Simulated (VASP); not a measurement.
# Ag in VASP: single point with PBE

Aim: the single point of Ag with PBE.

All numbers are computed with VASP 6.6.1; they aren't measurements. Logs are shortened: lines on timing, memory, paths and dates and some standing lists are left out, and cuts for length are marked.

### Step 1. The cell of the first run

The cell holds a slab with vacuum, 6 atoms: a = 2.920 Å, b = 2.920 Å, c = 33.980 Å, α = 90.00°, β = 90.00°, γ = 120.00°.

### Step 2. Single point, PBE

Input file INCAR:

```
SYSTEM = Ag
PREC = Accurate
ENCUT = 400
EDIFF = 1E-6
ISMEAR = 1
SIGMA = 0.1
LREAL = .False.
LASPH = .True.
NELM = 120
ALGO = Normal
ISIF = 2
LWAVE = .False.
LCHARG = .False.
LDIPOL = .True.
IDIPOL = 3
DIPOL = 0.5 0.5 0.641
GGA = PE
NBANDS = 42
GGA_COMPAT = .False.
NELMDL = -8
```

Input file KPOINTS:

```
Automatic mesh
0
Gamma
  15 15 1
  0 0 0
```

Input file POSCAR:

```
Ag
1.0
    1.4602435423      2.5292160067      0.0000000000
   -2.9204870846      0.0000000000      0.0000000000
    0.0000000000      0.0000000000     33.9796847195
Ag
6
Direct
    0.0000000000      1.0000000000      0.4653120556
    0.6666666667      0.3333333333      0.5349134732
    0.3333333333      0.6666666667      0.6060442297
    0.0000000000      1.0000000000      0.6770058864
    0.6666666667      0.3333333333      0.7476487348
    0.3333333333      0.6666666667      0.8179724473
```

Potentials or basis: VASP PAW PBE potentials, release 64 (Ag).

Started as:

```console
$ cat potpaw_PBE.64/Ag/POTCAR > POTCAR
$ mpirun -np 1 vasp_std > vasp.out
```

OUTCAR:

```text
SYSTEM = Ag
   PREC = Accurate
   ENCUT = 400
   EDIFF = 1E-6
   ISMEAR = 1
   LREAL = .False.
   LASPH = .True.
   NELM = 120
   ISIF = 2
   GGA = PE
   NELMDL = -8

 ion  position               nearest neighbor table
   1  0.000  0.000  0.465-   2 2.90   2 2.90   2 2.90
   2  0.667  0.333  0.535-   1 2.90   1 2.90   1 2.90   3 2.95   3 2.95   3 2.95
   3  0.333  0.667  0.606-   4 2.94   4 2.94   4 2.94   2 2.95   2 2.95   2 2.95
   4  0.000  0.000  0.677-   5 2.93   5 2.93   5 2.93   3 2.94   3 2.94   3 2.94
   5  0.667  0.333  0.748-   6 2.92   6 2.92   6 2.92   4 2.93   4 2.93   4 2.93
   6  0.333  0.667  0.818-   5 2.92   5 2.92   5 2.92

  LATTYP: Found a hexagonal cell.
 ALAT       =     2.9204870846
 C/A-ratio  =    11.6349375070

  Lattice vectors:

 A1 = (   1.4602435423,   2.5292160067,   0.0000000000)
 A2 = (  -2.9204870846,   0.0000000000,   0.0000000000)
 A3 = (   0.0000000000,   0.0000000000,  33.9796847195)

Analysis of symmetry for initial positions (statically):
=====================================================================
 Subroutine PRICEL returns:
 Original cell was already a primitive cell.

 Routine SETGRP: Setting up the symmetry group for a
 hexagonal supercell.

 Subroutine GETGRP returns: Found  6 space group operations
 (whereof  6 operations were pure point group operations)
 out of a pool of 24 trial point group operations.

The static configuration has the point symmetry C_3v.

Analysis of symmetry for dynamics (positions and initial velocities):
=====================================================================
 Subroutine PRICEL returns:
 Original cell was already a primitive cell.

 Routine SETGRP: Setting up the symmetry group for a
 hexagonal supercell.

 Subroutine GETGRP returns: Found  6 space group operations
 (whereof  6 operations were pure point group operations)
 out of a pool of 24 trial point group operations.

The dynamic configuration has the point symmetry C_3v.

 Subroutine INISYM returns: Found  6 space group operations
 (whereof  6 operations are pure point group operations),
 and found     1 'primitive' translations

----------------------------------------------------------------------------------------

                                     Primitive cell

  volume of cell :     250.9924

  direct lattice vectors                    reciprocal lattice vectors
     1.460243542  2.529216007  0.000000000     0.000000000  0.395379437  0.000000000
    -2.920487085  0.000000000  0.000000000    -0.342408636  0.197689718  0.000000000
     0.000000000  0.000000000 33.979684719     0.000000000  0.000000000  0.029429349

  length of vectors
     2.920487085  2.920487085 33.979684719     0.395379437  0.395379437  0.029429349

  position of ions in fractional coordinates (direct lattice)
     0.000000000  0.000000000  0.465312056
     0.666666667  0.333333333  0.534913473
     0.333333333  0.666666667  0.606044230
     0.000000000  0.000000000  0.677005886
     0.666666667  0.333333333  0.747648735
     0.333333333  0.666666667  0.817972447

  ion indices of the primitive-cell ions
   primitive index   ion index
                 1           1
                 2           2
                 3           3
                 4           4
                 5           5
                 6           6

----------------------------------------------------------------------------------------

 KPOINTS: Automatic mesh

Automatic generation of k-mesh.
 Grid dimensions read from file:
 generate k-points for:   15   15    1

 Generating k-lattice:

  Cartesian coordinates                     Fractional coordinates (reciprocal lattice)
     0.000000000  0.026358629  0.000000000     0.066666667  0.000000000  0.000000000
    -0.022827242  0.013179315  0.000000000     0.000000000  0.066666667  0.000000000
     0.000000000  0.000000000  0.029429349     0.000000000  0.000000000  1.000000000

  Length of vectors
     0.026358629  0.026358629  0.029429349

  Shift w.r.t. Gamma in fractional coordinates (k-lattice)
     0.000000000  0.000000000  0.000000000

 Subroutine IBZKPT returns following result:
 ===========================================

 Found     27 irreducible k-points:

 Following reciprocal coordinates:
            Coordinates               Weight
  0.000000  0.000000  0.000000      1.000000
  0.066667  0.000000  0.000000      6.000000
  0.133333  0.000000  0.000000      6.000000
  0.200000  0.000000  0.000000      6.000000
  0.266667  0.000000  0.000000      6.000000
  0.333333  0.000000  0.000000      6.000000
[... 16 lines left out ...]
  0.333333  0.200000  0.000000     12.000000
  0.400000  0.200000  0.000000      6.000000
 [... further k-points ...]
   k-points           NKPTS =     27   k-points in BZ     NKDIM =     27   number of bands    NBANDS=     42
   number of dos      NEDOS =    301   number of ions     NIONS =      6
   total plane-waves  NPLWV =  89600
   dimension x,y,z NGX =    20 NGY =   20 NGZ =  224
   dimension x,y,z NGXF=    40 NGYF=   40 NGZF=  448
   ions per type =               6
   NGX,Y,Z   is equivalent  to a cutoff of  11.38, 11.38, 10.96 a.u.
   NGXF,Y,Z  is equivalent  to a cutoff of  22.77, 22.77, 21.92 a.u.
 SYSTEM =  Ag
   PREC   = accura    normal or accurate (medium, high low for compatibility)
   ISTART =      0    job   : 0-new  1-cont  2-samecut
   ICHARG =      2    charge: 1-file 2-atom 10-const
   ISPIN  =      1    spin polarized calculation?
   LNONCOLLINEAR =      F non collinear calculations
   LSORBIT =      F    spin-orbit coupling
   LASPH  =      T    aspherical Exc in radial PAW
   ENCUT  =  400.0 eV  29.40 Ry    5.42 a.u.   4.76  4.76 55.41*2*pi/ulx,y,z
   NELM   =    120;   NELMIN=  2; NELMDL= -8     # of ELM steps
   EDIFF  = 0.1E-05   stopping-criterion for ELM
   LREAL  =      F    real-space projection
   EDIFFG = 0.1E-04   stopping-criterion for IOM
   NSW    =      0    number of steps for IOM
   IBRION =     -1    ionic relax: 0-MD 1-quasi-New 2-CG
   NFREE  =      0    steps in history (QN), initial steepest desc. (CG)
   ISIF   =      2    stress and relaxation
   ISYM   =      2    0-nonsym 1-usesym 2-fastsym
   POTIM  = 0.5000    time-step for ionic-motion
   TEBEG  =    0.0;   TEEND  =   0.0 temperature during run
   PSTRESS=    0.0 pullay stress
   NELECT =      66.0000    total number of electrons
   NUPDOWN=      -1.0000    fix difference up-down
   EMIN   =  10.00;   EMAX   =-10.00  energy-range for DOS
   EFERMI =   0.00;   METHOD = LEGACY
   ISMEAR =     1;   SIGMA  =   0.10  broadening in eV -4-tet -1-fermi 0-gaus
   EFERMI_NEDOS =   21; number of points for ismear=-14 and -15
   IALGO  =     38    algorithm
   IMIX   =      4    mixing-type and parameters
     AMIX     =   0.40;   BMIX     =  1.00
     AMIX_MAG =   1.60;   BMIX_MAG =  1.00
  volume/ion in A,a.u.               =      41.83       282.30
  Fermi-wavevector in a.u.,A,eV,Ry     =   1.048824  1.981990 14.966842  1.100032
  Thomas-Fermi vector in A             =   2.183762
   LORBIT       =      0    0 simple, 1 ext, 2 COOP (PROOUT), +10 PAW based schemes
   GGA     = PE    functional components
   LHFCALC =     F    Hartree Fock is set to
   AEXX    =    0.0000 exact exchange contribution
   IVDW    =     0    specifies the selected vdW correction
   LEPSILON=     F    determine dielectric tensor
   LRPA    =     F    only Hartree local field effects (RPA)
 non-spin polarized calculation
 Methfessel and Paxton  Order N= 1 SIGMA  =   0.10
  energy-cutoff  :      400.00
  volume of cell :      250.99
 maximum number of plane-waves:      4587
 NGX is ok and might be reduce to    20

 dipolmoment           0.000000      0.000000     -0.000092 electrons x Angstroem

 number of electron      66.0000011 magnetization

 dipolmoment           0.000000      0.000000      0.000473 electrons x Angstroem

 Free energy of the ion-electron system (eV)
  ---------------------------------------------------
  ext. energy  EPLUGINS =         0.00000000
  ---------------------------------------------------
  free energy    TOTEN  =       -15.61699311 eV

  energy without entropy =      -15.61793995  energy(sigma->0) =      -15.61730872

 E-fermi :   0.8266     XC(G=0):  -5.5748

 val. band max:        0.7693433250   @ k =   0.3333   0.0667   0.0000
 cond. band min:       0.8387152060   @ k =   0.4667   0.0000   0.0000
 fundamental gap:      0.0693718810
 Fermi energy:         0.8266131047

 k-point     1 :       0.0000    0.0000    0.0000
  band No.  band energies     occupation
      1      -6.5576      2.00000
      2      -6.0713      2.00000
      3      -5.4883      2.00000
      4      -5.3850      2.00000
      5      -5.1571      2.00000
      6      -5.0991      2.00000
[... 34 lines left out ...]
     41       5.5459      0.00000
     42       6.4204      0.00000

 k-point     2 :       0.0667    0.0000    0.0000
  band No.  band energies     occupation
      1      -6.4385      2.00000
      2      -5.9564      2.00000
      3      -5.3841      2.00000
      4      -5.3074      2.00000
      5      -5.0721      2.00000
      6      -5.0090      2.00000
[... 34 lines left out ...]
     41       5.6402      0.00000
     42       6.5247      0.00000

 k-point     3 :       0.1333    0.0000    0.0000
  band No.  band energies     occupation
      1      -6.0994      2.00000
      2      -5.6388      2.00000
      3      -5.1228      2.00000
      4      -5.0953      2.00000
      5      -4.8494      2.00000
      6      -4.7768      2.00000
[... 34 lines left out ...]
     41       5.9471      0.00000
     42       6.8386      0.00000

 k-point     4 :       0.2000    0.0000    0.0000
  band No.  band energies     occupation
      1      -5.6201      2.00000
      2      -5.2420      2.00000
      3      -4.9386      2.00000
      4      -4.8350      2.00000
      5      -4.6388      2.00000
      6      -4.5396      2.00000
[... 844 lines left out ...]
     41       8.0082      0.00000
     42       8.2057      0.00000

 k-point    23 :       0.3333    0.2000    0.0000
  band No.  band energies     occupation
      1      -5.0136      2.00000
      2      -4.8823      2.00000
      3      -4.8109      2.00000
      4      -4.7352      2.00000
      5      -4.6589      2.00000
      6      -4.6314      2.00000
[... 34 lines left out ...]
     41       7.5230      0.00000
     42       7.9899      0.00000

 k-point    24 :       0.4000    0.2000    0.0000
  band No.  band energies     occupation
      1      -5.0498      2.00000
      2      -4.8847      2.00000
      3      -4.8180      2.00000
      4      -4.7830      2.00000
      5      -4.6623      2.00000
      6      -4.6529      2.00000
[... 34 lines left out ...]
     41       7.3801      0.00000
     42       7.8837      0.00000

 [... further k-points ...]

------------------------ aborting loop because EDIFF is reached ----------------------------------------

 vacuum level on the upper side and lower side of the slab       (xc-potential included)        -0.003        -0.014

  FORCE on cell =-STRESS in cart. coord.  units (eV):
  Direction    XX          YY          ZZ          XY          YZ          ZX
  --------------------------------------------------------------------------------------
  -------------------------------------------------------------------------------------
  Total       -0.8078030     -0.8078030      0.0268853      0.0000000     -0.0000000      0.0000000
  in kB       -5.1565056     -5.1565056      0.1716185      0.0000000     -0.0000000      0.0000000
  external PRESSURE =      -3.3804642 kB  Pullay stress =       0.0000000 kB

 VOLUME and BASIS-vectors are now :
 -----------------------------------------------------------------------------
  energy-cutoff  :      400.00
  volume of cell :      250.99
      direct lattice vectors                 reciprocal lattice vectors
     1.460243542  2.529216007  0.000000000     0.000000000  0.395379437  0.000000000
    -2.920487085  0.000000000  0.000000000    -0.342408636  0.197689718  0.000000000
     0.000000000  0.000000000 33.979684719     0.000000000  0.000000000  0.029429349

 POSITION                                       TOTAL-FORCE (eV/Angst)
 -----------------------------------------------------------------------------------
      0.00000      0.00000     15.81116        -0.000000      0.000000     -0.091847
      0.00000      1.68614     18.17619        -0.000000      0.000000      0.119450
     -1.46024      0.84307     20.59319        -0.000000      0.000000     -0.051777
      0.00000      0.00000     23.00445        -0.000000     -0.000000      0.011037
      0.00000      1.68614     25.40487         0.000000      0.000000     -0.013260
     -1.46024      0.84307     27.79445         0.000000      0.000000      0.026397
 -----------------------------------------------------------------------------------
    total drift:                               -0.000000     -0.000000     -0.000426

  FREE ENERGIE OF THE ION-ELECTRON SYSTEM (eV)
  ---------------------------------------------------
  free  energy   TOTEN  =       -15.6169931098 eV

  energy  without entropy=      -15.6179399521  energy(sigma->0) =      -15.61730872

 vacuum level on the upper side and lower side of the slab         5.269         5.258
```

It took 11 min on 1 thread of Intel Xeon 8259CL, shared host; peak memory 0.36 GiB.

Results:

- Free energy: -15.6170 eV
- Largest force: 0.119 eV/Å
- Band gap on the k mesh: zero (bands 33 and 34 overlap by 6.22 eV)

Forces on the atoms (eV/Å):
```
Ag   0.000  0.000 -0.092
Ag   0.000  0.000  0.119
Ag   0.000  0.000 -0.052
Ag   0.000  0.000  0.011
Ag   0.000  0.000 -0.013
Ag   0.000  0.000  0.026
```

Levels at points of the mesh, in eV from the Fermi level:
| k point | band 30 | band 31 | band 32 | band 33 | band 34 | band 35 | band 36 | band 37 | band 38 | band 39 |
| --- | --- | --- | --- | --- | --- | --- | --- | --- | --- | --- |
| (0.00, 0.00, 0.00) | -3.37 | -3.13 | -3.13 | -3.05 | -3.05 | -2.31 | -0.51 | 0.15 | 3.87 | 4.16 |

The gap in the log of VASP goes by the Fermi energy; the results here count the filled bands.